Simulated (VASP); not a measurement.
# Si2Ni in VASP: single point with PBEsol

Aim: the single point of Si2Ni with PBEsol.

All numbers are computed with VASP 6.6.1; they aren't measurements. Logs are shortened: lines on timing, memory, paths and dates and some standing lists are left out, and cuts for length are marked.

## Step 1: The cell of the first run

The cell holds a slab with vacuum, 6 atoms: a = 4.013 Å, b = 4.013 Å, c = 30.844 Å, α = 90.00°, β = 90.00°, γ = 120.00°.

## Step 2: Single point, PBEsol

INCAR reads:

```
ALGO = Normal ; DIPOL = 0.5 0.5 0.735
EDIFF = 1E-6 ; ENCUT = 520
GGA = PS ; GGA_COMPAT = F
IDIPOL = 3 ; ISIF = 2
ISMEAR = 1 ; LASPH = T
LCHARG = F ; LDIPOL = T
LREAL = F ; LWAVE = F
NBANDS = 27 ; NELM = 120
NELMDL = -8 ; PREC = Accurate
SIGMA = 0.1
```

KPOINTS reads:

```
k-points
0
Gamma
  12 12 1
```

POSCAR reads:

```
Si2Ni
1.0
    4.0133718372      0.0000000288      0.0000000000
   -2.0066859436      3.4756819514      0.0000000000
    0.0000000000      0.0000000000     30.8443397440
Si Ni
4 2
Direct
    0.6666666667      0.3333333333      0.6673852422
    0.0000000000      1.0000000000      0.7056848734
    0.3333333333      0.6666666667      0.7636933292
    0.6666666667      0.3333333333      0.8023753524
    0.3333333333      0.6666666667      0.6891681445
    0.0000000000      1.0000000000      0.7802863409
```

Potentials or basis: VASP PAW PBE potentials, release 64 (Si, Ni).

On the command line:

```
$ cat potpaw_PBE.64/Si/POTCAR potpaw_PBE.64/Ni/POTCAR > POTCAR
$ mpirun -np 1 vasp_std > vasp.out
```

OUTCAR:

```text
EDIFF = 1E-6
   ENCUT = 520
   GGA = PS
   ISIF = 2
   ISMEAR = 1
   LASPH = T
   LREAL = F
   NELM = 120
   NELMDL = -8
   PREC = Accurate

 ion  position               nearest neighbor table
   1  0.667  0.333  0.667-   5 2.41   5 2.41   5 2.41   2 2.60   2 2.60   2 2.60
   2  0.000  0.000  0.706-   6 2.30   5 2.37   5 2.37   5 2.37   1 2.60   1 2.60   1 2.60   3 2.93
                             3 2.93   3 2.93
   3  0.333  0.667  0.764-   5 2.30   6 2.37   6 2.37   6 2.37   4 2.61   4 2.61   4 2.61   2 2.93
                             2 2.93   2 2.93
   4  0.667  0.333  0.802-   6 2.42   6 2.42   6 2.42   3 2.61   3 2.61   3 2.61
   5  0.333  0.667  0.689-   3 2.30   2 2.37   2 2.37   2 2.37   1 2.41   1 2.41   1 2.41
   6  0.000  0.000  0.780-   2 2.30   3 2.37   3 2.37   3 2.37   4 2.42   4 2.42   4 2.42

  LATTYP: Found a hexagonal cell.
 ALAT       =     4.0133718372
 C/A-ratio  =     7.6853929801

  Lattice vectors:

 A1 = (   4.0133718372,   0.0000000288,   0.0000000000)
 A2 = (  -2.0066859436,   3.4756819514,   0.0000000000)
 A3 = (   0.0000000000,   0.0000000000,  30.8443397440)

Analysis of symmetry for initial positions (statically):
=====================================================================
 Subroutine PRICEL returns:
 Original cell was already a primitive cell.

 Routine SETGRP: Setting up the symmetry group for a
 hexagonal supercell.

 Subroutine GETGRP returns: Found  6 space group operations
 (whereof  6 operations were pure point group operations)
 out of a pool of 24 trial point group operations.

The static configuration has the point symmetry C_3v.

Analysis of symmetry for dynamics (positions and initial velocities):
=====================================================================
 Subroutine PRICEL returns:
 Original cell was already a primitive cell.

 Routine SETGRP: Setting up the symmetry group for a
 hexagonal supercell.

 Subroutine GETGRP returns: Found  6 space group operations
 (whereof  6 operations were pure point group operations)
 out of a pool of 24 trial point group operations.

The dynamic configuration has the point symmetry C_3v.

 Subroutine INISYM returns: Found  6 space group operations
 (whereof  6 operations are pure point group operations),
 and found     1 'primitive' translations

----------------------------------------------------------------------------------------

                                     Primitive cell

  volume of cell :     430.2540

  direct lattice vectors                    reciprocal lattice vectors
     4.013371837  0.000000029  0.000000000     0.249167044  0.143856662  0.000000000
    -2.006685944  3.475681951  0.000000000    -0.000000002  0.287713321  0.000000000
     0.000000000  0.000000000 30.844339744     0.000000000  0.000000000  0.032420859

  length of vectors
     4.013371837  4.013371837 30.844339744     0.287713321  0.287713321  0.032420859

  position of ions in fractional coordinates (direct lattice)
     0.666666667  0.333333333  0.667385242
     0.000000000  0.000000000  0.705684873
     0.333333333  0.666666667  0.763693329
     0.666666667  0.333333333  0.802375352
     0.333333333  0.666666667  0.689168145
     0.000000000  0.000000000  0.780286341

  ion indices of the primitive-cell ions
   primitive index   ion index
                 1           1
                 2           2
                 3           3
                 4           4
                 5           5
                 6           6

----------------------------------------------------------------------------------------

 KPOINTS: k-points

Automatic generation of k-mesh.
 Grid dimensions read from file:
 generate k-points for:   12   12    1

 Generating k-lattice:

  Cartesian coordinates                     Fractional coordinates (reciprocal lattice)
     0.020763920  0.011988055  0.000000000     0.083333333  0.000000000  0.000000000
    -0.000000000  0.023976110  0.000000000     0.000000000  0.083333333  0.000000000
     0.000000000  0.000000000  0.032420859     0.000000000  0.000000000  1.000000000

  Length of vectors
     0.023976110  0.023976110  0.032420859

  Shift w.r.t. Gamma in fractional coordinates (k-lattice)
     0.000000000  0.000000000  0.000000000

 Subroutine IBZKPT returns following result:
 ===========================================

 Found     19 irreducible k-points:

 Following reciprocal coordinates:
            Coordinates               Weight
  0.000000  0.000000  0.000000      1.000000
  0.083333 -0.000000  0.000000      6.000000
  0.166667 -0.000000  0.000000      6.000000
  0.250000 -0.000000  0.000000      6.000000
  0.333333 -0.000000  0.000000      6.000000
  0.416667 -0.000000  0.000000      6.000000
[... 11 lines left out ...]
  0.333333  0.250000  0.000000     12.000000
  0.333333  0.333333  0.000000      2.000000
   k-points           NKPTS =     19   k-points in BZ     NKDIM =     19   number of bands    NBANDS=     27
   number of dos      NEDOS =    301   number of ions     NIONS =      6
   total plane-waves  NPLWV = 216000
   dimension x,y,z NGX =    30 NGY =   30 NGZ =  240
   dimension x,y,z NGXF=    60 NGYF=   60 NGZF=  480
   ions per type =               4   2
   NGX,Y,Z   is equivalent  to a cutoff of  12.43, 12.43, 12.94 a.u.
   NGXF,Y,Z  is equivalent  to a cutoff of  24.85, 24.85, 25.87 a.u.
 SYSTEM =  unknown system
   PREC   = accura    normal or accurate (medium, high low for compatibility)
   ISTART =      0    job   : 0-new  1-cont  2-samecut
   ICHARG =      2    charge: 1-file 2-atom 10-const
   ISPIN  =      1    spin polarized calculation?
   LNONCOLLINEAR =      F non collinear calculations
   LSORBIT =      F    spin-orbit coupling
   LASPH  =      T    aspherical Exc in radial PAW
   ENCUT  =  520.0 eV  38.22 Ry    6.18 a.u.   7.46  7.46 57.35*2*pi/ulx,y,z
   NELM   =    120;   NELMIN=  2; NELMDL= -8     # of ELM steps
   EDIFF  = 0.1E-05   stopping-criterion for ELM
   LREAL  =      F    real-space projection
   EDIFFG = 0.1E-04   stopping-criterion for IOM
   NSW    =      0    number of steps for IOM
   IBRION =     -1    ionic relax: 0-MD 1-quasi-New 2-CG
   NFREE  =      0    steps in history (QN), initial steepest desc. (CG)
   ISIF   =      2    stress and relaxation
   ISYM   =      2    0-nonsym 1-usesym 2-fastsym
   POTIM  = 0.5000    time-step for ionic-motion
   TEBEG  =    0.0;   TEEND  =   0.0 temperature during run
   PSTRESS=    0.0 pullay stress
   NELECT =      36.0000    total number of electrons
   NUPDOWN=      -1.0000    fix difference up-down
   EMIN   =  10.00;   EMAX   =-10.00  energy-range for DOS
   EFERMI =   0.00;   METHOD = LEGACY
   ISMEAR =     1;   SIGMA  =   0.10  broadening in eV -4-tet -1-fermi 0-gaus
   EFERMI_NEDOS =   21; number of points for ismear=-14 and -15
   IALGO  =     38    algorithm
   IMIX   =      4    mixing-type and parameters
     AMIX     =   0.40;   BMIX     =  1.00
     AMIX_MAG =   1.60;   BMIX_MAG =  1.00
  volume/ion in A,a.u.               =      71.71       483.92
  Fermi-wavevector in a.u.,A,eV,Ry     =   0.716035  1.353109  6.975783  0.512706
  Thomas-Fermi vector in A             =   1.804351
   LORBIT       =      0    0 simple, 1 ext, 2 COOP (PROOUT), +10 PAW based schemes
   GGA     = PS    functional components
   LHFCALC =     F    Hartree Fock is set to
   AEXX    =    0.0000 exact exchange contribution
   IVDW    =     0    specifies the selected vdW correction
   LEPSILON=     F    determine dielectric tensor
   LRPA    =     F    only Hartree local field effects (RPA)
 non-spin polarized calculation
 Methfessel and Paxton  Order N= 1 SIGMA  =   0.10
  energy-cutoff  :      520.00
  volume of cell :      430.25
 maximum number of plane-waves:     11653
 NGX is ok and might be reduce to    30
   NGX = 15   NGY = 15   NGZ =115

 dipolmoment           0.000000      0.000000     -0.000009 electrons x Angstroem

 number of electron      35.9999988 magnetization

 dipolmoment           0.000000      0.000000      0.000064 electrons x Angstroem

 Free energy of the ion-electron system (eV)
  ---------------------------------------------------
  ext. energy  EPLUGINS =         0.00000000
  ---------------------------------------------------
  free energy    TOTEN  =       -35.32847723 eV

  energy without entropy =      -35.32684892  energy(sigma->0) =      -35.32793446

 E-fermi :  -1.9994     XC(G=0):  -2.7925

 val. band max:       -2.0025852362   @ k =   0.5000  -0.0000   0.0000
 cond. band min:      -1.9613197924   @ k =   0.3333   0.2500   0.0000
 fundamental gap:      0.0412654439
 Fermi energy:        -1.9994039726

 k-point     1 :       0.0000    0.0000    0.0000
  band No.  band energies     occupation
      1     -14.5007      2.00000
      2     -12.7821      2.00000
      3      -8.6276      2.00000
      4      -6.5952      2.00000
      5      -6.5952      2.00000
      6      -6.4365      2.00000
[... 19 lines left out ...]
     26       1.0211      0.00000
     27       2.3140      0.00000

 k-point     2 :       0.0833   -0.0000    0.0000
  band No.  band energies     occupation
      1     -14.4180      2.00000
      2     -12.7019      2.00000
      3      -8.6135      2.00000
      4      -6.9107      2.00000
      5      -6.5959      2.00000
      6      -6.5337      2.00000
[... 19 lines left out ...]
     26       1.5384      0.00000
     27       2.4088      0.00000

 k-point     3 :       0.1667   -0.0000    0.0000
  band No.  band energies     occupation
      1     -14.1712      2.00000
      2     -12.4639      2.00000
      3      -8.6187      2.00000
      4      -7.5202      2.00000
      5      -6.7987      2.00000
      6      -6.5733      2.00000
[... 19 lines left out ...]
     26       2.0671      0.00000
     27       2.5605      0.00000

 k-point     4 :       0.2500   -0.0000    0.0000
  band No.  band energies     occupation
      1     -13.7645      2.00000
      2     -12.0779      2.00000
      3      -8.8950      2.00000
      4      -8.1173      2.00000
      5      -7.1092      2.00000
      6      -6.5147      2.00000
[... 19 lines left out ...]
     26       2.8202      0.00000
     27       2.8910      0.00000

 k-point     5 :       0.3333   -0.0000    0.0000
  band No.  band energies     occupation
      1     -13.2061      2.00000
      2     -11.5715      2.00000
      3      -9.6647      2.00000
      4      -8.5726      2.00000
      5      -7.2991      2.00000
      6      -6.4319      2.00000
[... 19 lines left out ...]
     26       3.4245      0.00000
     27       3.5811      0.00000

 k-point     6 :       0.4167   -0.0000    0.0000
  band No.  band energies     occupation
      1     -12.5136      2.00000
      2     -11.1319      2.00000
      3     -10.4233      2.00000
      4      -9.1741      2.00000
      5      -7.3513      2.00000
      6      -6.3538      2.00000
[... 294 lines left out ...]
      1     -11.6200      2.00000
      2     -11.3710      2.00000
      3     -10.1269      2.00000
      4      -9.7650      2.00000
      5      -7.9132      2.00000
      6      -6.5365      2.00000
[... 19 lines left out ...]
     26       3.9909      0.00000
     27       4.2713      0.00000

 k-point    17 :       0.2500    0.2500    0.0000
  band No.  band energies     occupation
      1     -12.3596      2.00000
      2     -10.9020      2.00000
      3      -9.8414      2.00000
      4      -9.7099      2.00000
      5      -7.5915      2.00000
      6      -6.9391      2.00000
[... 19 lines left out ...]
     26       2.6708      0.00000
     27       3.1979      0.00000

 k-point    18 :       0.3333    0.2500    0.0000
  band No.  band energies     occupation
      1     -11.6444      2.00000
      2     -10.8836      2.00000
      3     -10.2007      2.00000
      4      -9.9271      2.00000
      5      -7.9848      2.00000
      6      -7.2283      2.00000
[... 19 lines left out ...]
     26       3.4146      0.00000
     27       3.6743      0.00000

 k-point    19 :       0.3333    0.3333    0.0000
  band No.  band energies     occupation
      1     -11.0239      2.00000
      2     -11.0087      2.00000
      3     -10.6217      2.00000
      4      -9.8774      2.00000
      5      -7.8332      2.00000
      6      -7.8169      2.00000
[... 19 lines left out ...]
     26       3.6986      0.00000
     27       3.7225      0.00000

------------------------ aborting loop because EDIFF is reached ----------------------------------------

 vacuum level on the upper side and lower side of the slab       (xc-potential included)        -0.006        -0.007

  FORCE on cell =-STRESS in cart. coord.  units (eV):
  Direction    XX          YY          ZZ          XY          YZ          ZX
  --------------------------------------------------------------------------------------
  -------------------------------------------------------------------------------------
  Total       -9.0219981     -9.0219981      0.9739065      0.0000000      0.0000000      0.0000000
  in kB      -33.5960645    -33.5960645      3.6266275      0.0000000      0.0000000      0.0000000
  external PRESSURE =     -21.1885005 kB  Pullay stress =       0.0000000 kB

 VOLUME and BASIS-vectors are now :
 -----------------------------------------------------------------------------
  energy-cutoff  :      520.00
  volume of cell :      430.25
      direct lattice vectors                 reciprocal lattice vectors
     4.013371837  0.000000029  0.000000000     0.249167044  0.143856662  0.000000000
    -2.006685944  3.475681951  0.000000000    -0.000000002  0.287713321  0.000000000
     0.000000000  0.000000000 30.844339744     0.000000000  0.000000000  0.032420859

 POSITION                                       TOTAL-FORCE (eV/Angst)
 -----------------------------------------------------------------------------------
      2.00669      1.15856     20.58506        -0.000000     -0.000000      0.002882
      0.00000      0.00000     21.76638         0.000000      0.000000      0.213520
     -0.00000      2.31712     23.55562        -0.000000      0.000000     -0.158671
      2.00669      1.15856     24.74874         0.000000     -0.000000     -0.062619
     -0.00000      2.31712     21.25694        -0.000000     -0.000000     -0.513927
      0.00000      0.00000     24.06742         0.000000      0.000000      0.518815
 -----------------------------------------------------------------------------------
    total drift:                                0.000000      0.000000      0.000075

  FREE ENERGIE OF THE ION-ELECTRON SYSTEM (eV)
  ---------------------------------------------------
  free  energy   TOTEN  =       -35.3284772313 eV

  energy  without entropy=      -35.3268489221  energy(sigma->0) =      -35.32793446

 vacuum level on the upper side and lower side of the slab         2.735         2.733
```

Wall time 8.6 min (1 thread of Intel Xeon 8481C, shared host); peak memory 0.6 GiB.

What came out:

| Quantity | Value |
| --- | --- |
| Free energy | -35.3285 eV |
| Largest force | 0.519 eV/Å |
| Band gap on the k mesh | zero (bands 18 and 19 overlap by 1.29 eV) |

Forces in eV/Å, atoms in the order of the input:
```
Si   0.000  0.000  0.003
Si   0.000  0.000  0.214
Si   0.000  0.000 -0.159
Si   0.000  0.000 -0.063
Ni   0.000  0.000 -0.514
Ni   0.000  0.000  0.519
```

Levels at points of the mesh, in eV from the Fermi level:
| k point | band 15 | band 16 | band 17 | band 18 | band 19 | band 20 | band 21 | band 22 |
| --- | --- | --- | --- | --- | --- | --- | --- | --- |
| (0.00, 0.00, 0.00) | -0.22 | -0.22 | 0.62 | 0.81 | 1.00 | 1.00 | 1.59 | 1.68 |
| (0.50, 0.00, 0.00) | -2.60 | -1.99 | -1.58 | -1.22 | 0.00 | 0.38 | 1.72 | 2.06 |

Caveat: the PAW data sets were made with another functional, which shifts forces and pressure a little.

The gap in the log of VASP goes by the Fermi energy; the results here count the filled bands.